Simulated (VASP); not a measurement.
# La5Al20C (a cell with a defect) in VASP: relaxation of the atoms with PBEsol

Aim: the relaxation of the atoms of La5Al20C (a cell with a defect) with PBEsol.

All numbers are computed with VASP 6.6.1; they aren't measurements. Logs are shortened: lines on timing, memory, paths and dates and some standing lists are left out, and cuts for length are marked.

### 1 The cell of the first run

The cell holds a defect, 26 atoms: a = 8.815 Å, b = 8.815 Å, c = 8.820 Å, α = 113.86°, β = 113.91°, γ = 100.93°.

### 2 Relaxation of the atoms, PBEsol

Contents of INCAR:

```
SYSTEM = La5Al20C
PREC = Accurate
ENCUT = 520
EDIFF = 1E-7
ISMEAR = 0
SIGMA = 0.05
LREAL = Auto
LASPH = .TRUE.
NELM = 60
ALGO = Normal
ISIF = 2
LWAVE = .FALSE.
LCHARG = .FALSE.
GGA = PS
IBRION = 2
NSW = 60
EDIFFG = -0.03
KPAR = 4
```

Contents of KPOINTS:

```
Automatic mesh
0
G
  3 3 3
  0 0 0
```

Contents of POSCAR:

```
La5Al20C
1.0
    6.4491225773      2.1521764004      5.6109619894
   -6.4491225773     -2.1521764004      5.6109619894
    2.1497075258     -6.4565292012     -5.6109619894
Al La C
20 5 1
Direct
    0.8133012630      0.0133012630      0.6000000000
    0.2133012630      0.8133012630      0.8000000000
    0.0133012630      0.4133012630      0.2000000000
    0.6133012630      0.6133012630      0.0000000000
    0.4133012630      0.2133012630      0.4000000000
    0.5866987370      0.7866987370      0.6000000000
    0.9866987370      0.5866987370      0.8000000000
    0.7848010795      0.1919487815      0.2040759143
    0.3880835347      0.3698472111     -0.0062918672
    0.1866987370      0.9866987370      0.4000000000
    0.6498431433      0.5498431433      0.7000000000
    0.0498431433      0.3498431433      0.9000000000
    0.8498431433      0.9498431433      0.3000000000
    0.4495411134      0.1467268587      0.0978693781
    0.2498431433      0.7498431433      0.5000000000
    0.3501568567      0.4501568567      0.3000000000
    0.7501568567      0.2501568567      0.5000000000
    0.5501568567      0.8501568567      0.9000000000
    0.1501568567      0.0501568567      0.7000000000
    0.9501568567      0.6501568567      0.1000000000
    0.2000000000      0.4000000000      0.6000000000
    0.6029361465      0.2079973501      0.7970078925
    0.4000000000      0.8000000000      0.2000000000
    0.0000000000      0.0000000000      0.0000000000
    0.7897439733      0.5875496335      0.3889554225
    0.6690184994      0.3696843594      0.1044041161
```

Potentials or basis: VASP PAW PBE potentials, release 64 (Al, La, C).

Command:

```bash
$ cat potpaw_PBE.64/Al/POTCAR potpaw_PBE.64/La/POTCAR potpaw_PBE.64/C/POTCAR > POTCAR
$ mpirun -np 4 vasp_std > vasp.out
```

OUTCAR:

```text
SYSTEM = La5Al20C
   PREC = Accurate
   ENCUT = 520
   EDIFF = 1E-7
   ISMEAR = 0
   LREAL = Auto
   LASPH = .TRUE.
   NELM = 60
   ISIF = 2
   GGA = PS
   IBRION = 2
   NSW = 60
   EDIFFG = -0.03

 ion  position               nearest neighbor table
   1  0.813  0.013  0.600-   6 2.54  12 2.64  13 2.64  17 2.64  19 2.64  22 3.29  23 3.30  24 3.30
                            25 3.37
   2  0.213  0.813  0.800-   7 2.54  14 2.62  15 2.64  19 2.64  18 2.64  24 3.30  21 3.30  23 3.30
                            25 3.38
   3  0.013  0.413  0.200-   8 2.55  15 2.64  12 2.64  20 2.64  16 2.64  26 2.70  25 3.28  24 3.30
                            21 3.30  22 3.30
   4  0.613  0.613  0.000-   9 2.60  11 2.64  13 2.64  18 2.64  20 2.64  26 2.71  22 3.25  25 3.27
                            23 3.30  21 3.30
   5  0.413  0.213  0.400-  10 2.54  11 2.64  16 2.64  17 2.64  14 2.65  22 3.24  23 3.30  21 3.30
                            24 3.30
   6  0.587  0.787  0.600-   1 2.54  18 2.64  16 2.64  15 2.64  11 2.64  23 3.30  24 3.30  25 3.32
                            22 3.35
   7  0.987  0.587  0.800-   2 2.54  17 2.64  20 2.64  11 2.64  12 2.64  24 3.30  21 3.30  23 3.30
                            25 3.33
   8  0.785  0.192  0.204-  26 2.29   3 2.55  14 2.60  17 2.61  13 2.67  18 2.67  25 3.18  21 3.30
                            24 3.35  22 3.36
   9  0.388  0.370  0.994-  26 2.26  14 2.54  19 2.55   4 2.60  16 2.68  12 2.70  22 3.21  25 3.22
[... 21 lines left out ...]
  20  0.950  0.650  0.100-  10 2.64   7 2.64   4 2.64   3 2.64  13 3.04  12 3.04  11 3.04  15 3.04
                            22 3.48
  21  0.200  0.400  0.600-   8 3.30   5 3.30  10 3.30   2 3.30   7 3.30   4 3.30   3 3.30   9 3.34

  22  0.603  0.208  0.797-  26 2.24   9 3.21   5 3.24   4 3.25   1 3.29  10 3.30   3 3.30   6 3.35
                             8 3.36  11 3.45  17 3.47  20 3.48  12 3.50
  23  0.400  0.800  0.200-  10 3.30   5 3.30   4 3.30   6 3.30   1 3.30   7 3.30   2 3.30   9 3.44
                            14 3.52
  24  0.000  0.000  0.000-   2 3.30   3 3.30   7 3.30   5 3.30   6 3.30   1 3.30  10 3.30   8 3.35

  25  0.790  0.588  0.389-  26 2.07   8 3.18   9 3.22   4 3.27   3 3.28   6 3.32   7 3.33   1 3.37
                             2 3.38  14 3.46  16 3.48  17 3.49
  26  0.669  0.370  0.104-  25 2.07  22 2.24   9 2.26   8 2.29  14 2.45   3 2.70   4 2.71

  LATTYP: Found a base centered monoclinic cell.
 ALAT       =    13.5975064296
 B/A-ratio  =     0.8252927871
 C/A-ratio  =     0.7071880136
 COS(beta)  =    -0.7065381918

  Lattice vectors:

 A1 = (  -6.4491225773,  -2.1521764004,   5.6109619894)
 A2 = (  -6.4491225773,  -2.1521764004,  -5.6109619894)
 A3 = (   8.5988301031,  -4.3043528008,   0.0000000000)

Analysis of symmetry for initial positions (statically):
=====================================================================
 Subroutine PRICEL returns:
 Original cell was already a primitive cell.

 Routine SETGRP: Setting up the symmetry group for a
 base centered monoclinic supercell.

 Subroutine GETGRP returns: Found  1 space group operations
 (whereof  1 operations were pure point group operations)
 out of a pool of  4 trial point group operations.

The static configuration has the point symmetry C_1 .

Analysis of symmetry for dynamics (positions and initial velocities):
=====================================================================
 Subroutine PRICEL returns:
 Original cell was already a primitive cell.

 Routine SETGRP: Setting up the symmetry group for a
 base centered monoclinic supercell.

 Subroutine GETGRP returns: Found  1 space group operations
 (whereof  1 operations were pure point group operations)
 out of a pool of  4 trial point group operations.

The dynamic configuration has the point symmetry C_1 .

 Subroutine INISYM returns: Found  1 space group operations
 (whereof  1 operations are pure point group operations),
 and found     1 'primitive' translations

----------------------------------------------------------------------------------------

                                     Primitive cell

  volume of cell :     519.1879

  direct lattice vectors                    reciprocal lattice vectors
     6.449122577  2.152176400  5.610961989     0.093035912 -0.046464593  0.089111279
    -6.449122577 -2.152176400  5.610961989    -0.046517956 -0.092929186  0.089111279
[... 93 lines left out ...]
 -0.000000  0.333333  0.000000      2.000000
  0.333333 -0.000000 -0.333333      2.000000
  0.333333  0.333333  0.000000      2.000000
  0.333333  0.333333  0.333333      2.000000
 -0.333333  0.333333 -0.000000      2.000000
 -0.000000  0.000000  0.333333      2.000000
  0.333333 -0.000000  0.333333      2.000000
  0.000000  0.333333  0.333333      2.000000
 -0.333333  0.333333  0.333333      2.000000
  0.333333 -0.333333  0.333333      2.000000
 -0.333333 -0.333333  0.333333      2.000000
   k-points           NKPTS =     14   k-points in BZ     NKDIM =     14   number of bands    NBANDS=     73
   number of dos      NEDOS =    301   number of ions     NIONS =     26
   total plane-waves  NPLWV = 343000
   dimension x,y,z NGX =    70 NGY =   70 NGZ =   70
   dimension x,y,z NGXF=   140 NGYF=  140 NGZF=  140
   ions per type =              20   5   1
   NGX,Y,Z   is equivalent  to a cutoff of  13.20, 13.20, 13.19 a.u.
   NGXF,Y,Z  is equivalent  to a cutoff of  26.40, 26.40, 26.39 a.u.
 SYSTEM =  La5Al20C
   PREC   = accura    normal or accurate (medium, high low for compatibility)
   ISTART =      0    job   : 0-new  1-cont  2-samecut
   ICHARG =      2    charge: 1-file 2-atom 10-const
   ISPIN  =      1    spin polarized calculation?
   LNONCOLLINEAR =      F non collinear calculations
   LSORBIT =      F    spin-orbit coupling
   LASPH  =      T    aspherical Exc in radial PAW
   ENCUT  =  520.0 eV  38.22 Ry    6.18 a.u.  16.39 16.39 16.40*2*pi/ulx,y,z
   NELM   =     60;   NELMIN=  2; NELMDL= -5     # of ELM steps
   EDIFF  = 0.1E-06   stopping-criterion for ELM
   LREAL  =      T    real-space projection
   EDIFFG = -.3E-01   stopping-criterion for IOM
   NSW    =     60    number of steps for IOM
   IBRION =      2    ionic relax: 0-MD 1-quasi-New 2-CG
   NFREE  =      1    steps in history (QN), initial steepest desc. (CG)
   ISIF   =      2    stress and relaxation
   ISYM   =      2    0-nonsym 1-usesym 2-fastsym
   POTIM  = 0.5000    time-step for ionic-motion
   TEBEG  =    0.0;   TEEND  =   0.0 temperature during run
   PSTRESS=    0.0 pullay stress
   NELECT =     119.0000    total number of electrons
   NUPDOWN=      -1.0000    fix difference up-down
   EMIN   =  10.00;   EMAX   =-10.00  energy-range for DOS
   EFERMI =   0.00;   METHOD = LEGACY
   ISMEAR =     0;   SIGMA  =   0.05  broadening in eV -4-tet -1-fermi 0-gaus
   EFERMI_NEDOS =   21; number of points for ismear=-14 and -15
   IALGO  =     38    algorithm
   IMIX   =      4    mixing-type and parameters
     AMIX     =   0.40;   BMIX     =  1.00
     AMIX_MAG =   1.60;   BMIX_MAG =  1.00
  volume/ion in A,a.u.               =      19.97       134.76
  Fermi-wavevector in a.u.,A,eV,Ry     =   1.001880  1.893278 13.657027  1.003763
  Thomas-Fermi vector in A             =   2.134331
   LORBIT       =      0    0 simple, 1 ext, 2 COOP (PROOUT), +10 PAW based schemes
   GGA     = PS    functional components
   LHFCALC =     F    Hartree Fock is set to
   AEXX    =    0.0000 exact exchange contribution
   IVDW    =     0    specifies the selected vdW correction
   LEPSILON=     F    determine dielectric tensor
   LRPA    =     F    only Hartree local field effects (RPA)
 conjugate gradient relaxation of ions
 non-spin polarized calculation
 Gauss-broadening in eV      SIGMA  =   0.05
  energy-cutoff  :      520.00
  volume of cell :      519.19
 maximum number of plane-waves:     13999
 NGX is ok and might be reduce to    70

--------------------------------------- Ionic step        1  -------------------------------------------

 number of electron     119.0000000 magnetization

 Free energy of the ion-electron system (eV)
  ---------------------------------------------------
  ext. energy  EPLUGINS =         0.00000000
  ---------------------------------------------------
  free energy    TOTEN  =      -123.43975632 eV

  energy without entropy =     -123.42618785  energy(sigma->0) =     -123.43297209

------------------------ aborting loop because EDIFF is reached ----------------------------------------

  FORCE on cell =-STRESS in cart. coord.  units (eV):
  Direction    XX          YY          ZZ          XY          YZ          ZX
  --------------------------------------------------------------------------------------
  -------------------------------------------------------------------------------------
  Total        1.9121746     15.4385016      2.5950507      0.6481003     -0.2711006     -0.3703306
  in kB        5.9008362     47.6421295      8.0081439      1.9999918     -0.8365975     -1.1428143
  external PRESSURE =      20.5170366 kB  Pullay stress =       0.0000000 kB
[... 161 lines left out ...]
  FREE ENERGIE OF THE ION-ELECTRON SYSTEM (eV)
  ---------------------------------------------------
  free  energy   TOTEN  =      -124.4308691734 eV

  energy  without entropy=     -124.4140987879  energy(sigma->0) =     -124.42248398

[... ionic steps 4 to 19 ...]

--------------------------------------- Ionic step       20  -------------------------------------------

 number of electron     119.0000000 magnetization

------------------------ aborting loop because EDIFF is reached ----------------------------------------
[... 115 lines left out ...]
--------------------------------------- Ionic step       22  -------------------------------------------

 number of electron     119.0000000 magnetization

 Free energy of the ion-electron system (eV)
  ---------------------------------------------------
  ext. energy  EPLUGINS =         0.00000000
  ---------------------------------------------------
  free energy    TOTEN  =      -125.48402730 eV

  energy without entropy =     -125.47097151  energy(sigma->0) =     -125.47749940

 E-fermi :   7.8389     XC(G=0): -10.0920

 val. band max:        7.8376539143   @ k =   0.3333  -0.0000  -0.3333
 cond. band min:       7.8673457053   @ k =  -0.3333   0.3333  -0.0000
 fundamental gap:      0.0296917910
 Fermi energy:         7.8389414717

 k-point     1 :       0.0000    0.0000    0.0000
  band No.  band energies     occupation
      1     -24.8382      2.00000
      2     -24.8299      2.00000
      3     -24.8165      2.00000
      4     -24.5481      2.00000
      5     -24.5375      2.00000
      6      -8.8085      2.00000
[... 1025 lines left out ...]
     70       9.3058      0.00000
     71       9.4626      0.00000
 [bands above 71 left out]

------------------------ aborting loop because EDIFF is reached ----------------------------------------

  FORCE on cell =-STRESS in cart. coord.  units (eV):
  Direction    XX          YY          ZZ          XY          YZ          ZX
  --------------------------------------------------------------------------------------
  -------------------------------------------------------------------------------------
  Total        3.2358580      5.2655416      4.2214190      0.2611064      0.0000629      0.0014460
  in kB        9.9856300     16.2490907     13.0270019      0.8057559      0.0001941      0.0044624
  external PRESSURE =      13.0872409 kB  Pullay stress =       0.0000000 kB
[... 41 lines left out ...]
  FREE ENERGIE OF THE ION-ELECTRON SYSTEM (eV)
  ---------------------------------------------------
  free  energy   TOTEN  =      -125.4840272956 eV

  energy  without entropy=     -125.4709715083  energy(sigma->0) =     -125.47749940

 reached required accuracy - stopping structural energy minimisation
```

It took 1.5 h on 4 MPI ranks of Intel Xeon 6975P-C (Granite Rapids), shared host; peak memory 1 GiB.

What came out:

```yaml
Free_energy: -125.4840 eV
Energy_gained_by_relaxing: 78.6 meV/atom
Ionic_steps: 22
Pressure_after_relaxing: 1.3 GPa
Largest_force_after_relaxing: 0.025 eV/Å
Band_gap_on_the_k_mesh: zero (an odd number of electrons rules out a gap without spin polarisation)
```

Forces on the atoms (eV/Å):
```
Al  -0.002  0.001  0.009
Al   0.009 -0.012 -0.007
Al   0.000 -0.003 -0.007
Al   0.005  0.007 -0.002
Al  -0.015  0.016 -0.011
Al   0.004  0.000  0.003
Al  -0.001 -0.001 -0.005
Al   0.000  0.009  0.007
Al   0.001  0.002  0.005
Al   0.001  0.005 -0.007
Al  -0.008  0.012  0.001
Al  -0.002 -0.003  0.011
Al   0.000  0.001  0.007
Al  -0.003  0.001  0.003
Al   0.008 -0.014 -0.001
Al   0.006 -0.005 -0.006
Al  -0.002  0.005  0.000
Al  -0.004  0.005  0.001
Al   0.004 -0.012  0.002
Al   0.000  0.001 -0.006
La   0.000  0.000 -0.004
La   0.000 -0.005 -0.004
La  -0.002 -0.002  0.005
La   0.002  0.001  0.003
La   0.000 -0.016  0.016
C   -0.002  0.007 -0.012
```

Step by step:
```
step  energy change (eV)  largest force (eV/Å)  pressure (GPa)
   1              0.0000                4.4722            2.05
   2             -0.9581                2.5978            1.09
   3             -0.9911                2.7570            0.97
   4             -1.3627                1.3486            0.89
   5             -1.4102                1.3583            0.99
   6             -1.6515                0.9715            1.11
   7             -1.7858                1.2239            1.46
   8             -1.9157                0.7758            1.33
   9             -1.9164                0.8375            1.33
  10             -1.9942                0.2350            1.28
  11             -1.9957                0.2384            1.28
  12             -2.0232                0.1743            1.29
  13             -2.0298                0.1846            1.32
  14             -2.0371                0.2153            1.30
  15             -2.0375                0.1511            1.30
  16             -2.0415                0.0639            1.31
  17             -2.0415                0.0627            1.31
  18             -2.0430                0.0319            1.31
  19             -2.0432                0.0373            1.31
  20             -2.0438                0.0326            1.31
  21             -2.0439                0.0549            1.30
  22             -2.0443                0.0248            1.31
```

Final structure:
```yaml
crystal:
  lattice:
    - [6.44912, 2.15218, 5.61096]
    - [-6.44912, -2.15218, 5.61096]
    - [2.14971, -6.45653, -5.61096]
  atoms:
    - { symbol: Al, position: [0.81849, 0.01793, 0.59935] }
    - { symbol: Al, position: [0.20869, 0.80378, 0.78897] }
    - { symbol: Al, position: [0.02437, 0.41735, 0.20003] }
    - { symbol: Al, position: [0.61685, 0.62341, 0.99917] }
    - { symbol: Al, position: [0.41523, 0.21944, 0.41002] }
    - { symbol: Al, position: [0.59199, 0.79198, 0.59969] }
    - { symbol: Al, position: [0.98616, 0.58257, 0.79766] }
    - { symbol: Al, position: [0.77842, 0.20040, 0.19318] }
    - { symbol: Al, position: [0.40694, 0.38372, 0.00546] }
    - { symbol: Al, position: [0.18549, 0.98834, 0.40159] }
    - { symbol: Al, position: [0.65246, 0.55735, 0.69952] }
    - { symbol: Al, position: [0.06579, 0.35096, 0.90227] }
    - { symbol: Al, position: [0.84884, 0.96241, 0.29649] }
    - { symbol: Al, position: [0.42460, 0.12383, 0.09945] }
    - { symbol: Al, position: [0.25752, 0.75258, 0.49984] }
    - { symbol: Al, position: [0.35466, 0.45362, 0.30184] }
    - { symbol: Al, position: [0.74974, 0.24751, 0.49705] }
    - { symbol: Al, position: [0.55118, 0.85171, 0.89719] }
    - { symbol: Al, position: [0.15011, 0.05101, 0.70126] }
    - { symbol: Al, position: [0.95373, 0.65375, 0.09988] }
    - { symbol: La, position: [0.19847, 0.39810, 0.59943] }
    - { symbol: La, position: [0.61028, 0.20927, 0.80165] }
    - { symbol: La, position: [0.40357, 0.80044, 0.19772] }
    - { symbol: La, position: [0.00278, 0.00512, 0.00127] }
    - { symbol: La, position: [0.80652, 0.60664, 0.39702] }
    - { symbol: C, position: [0.59801, 0.29728, 0.09902] }
```

Levels at points of the mesh, in eV from the Fermi level:
```
           k point  band 58  band 59  band 60  band 61  band 62  band 63
(0.00, 0.00, 0.00)    -0.76     0.12     0.27     0.30     0.33     0.34
```

Caveat: the PAW data sets were made with another functional, which shifts forces and pressure a little; spin-orbit coupling is left out, which moves the levels of the heavy elements.

The gap in the log of VASP goes by the Fermi energy; the results here count the filled bands.